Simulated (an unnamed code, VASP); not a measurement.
RbAl2 in VASP and in the unnamed code

```
CELL_PARAMETERS angstrom
3.27471 0.00000 0.00000
-1.63735 2.83598 0.00000
0.00000 0.00000 16.80300
ATOMIC_POSITIONS crystal
Rb 0.33333 0.66667 0.25000
Rb 0.66667 0.33333 0.75000
Al 0.33333 0.66667 0.56487
Al 0.66667 0.33333 0.06487
Al 0.33333 0.66667 0.93513
Al 0.66667 0.33333 0.43513
```

Alike in both runs: task relaxation of cell and atoms; functional PBE; k mesh 12 × 12 × 4; occupations gaussian, width 0.1 eV; no spin polarisation.

|  | VASP | unnamed code |
| --- | --- | --- |
| version | VASP 6.6.1 | unnamed code |
| potentials or method | VASP PAW PBE potentials, release 64 (Rb_sv, Al) | scalar-relativistic, plane waves, PAW |
| plane-wave cutoff (eV) | 600 | 420 |
| valence electrons in the cell | 30 | 30 |

```tsv
	VASP	unnamed code	unnamed code less VASP
gap on the k mesh at the Fermi level, each at its own relaxed structure (eV)	none	none	-
relaxed volume (Å³/atom)	26.53	26.44	-0.097
relaxed length of the cell vector where the two differ most in proportion (Å)	3.327	3.320	-0.0065
```

A gap of «none» marks a metal or a gap that the smearing closes.

Run times:

|  | VASP | unnamed code |
| --- | --- | --- |
| wall time | not given | 57 s |
| run on | 1 core | 1 thread |
| processor | Intel Xeon 6975P-C (Granite Rapids) | Arm Neoverse V1 |
| launch command | `mpirun -np 1 vasp_std > vasp.out` | `dft run input.yaml --threads 1 --pin off --max-ram 2560MiB --backend cpu --events-out ev --progress --plain --runs-dir out` |

Each run was timed once on a host shared with other jobs, which can slow it. The unnamed code's time covers its whole relaxation, of 5 steps. The unnamed code was a development build.
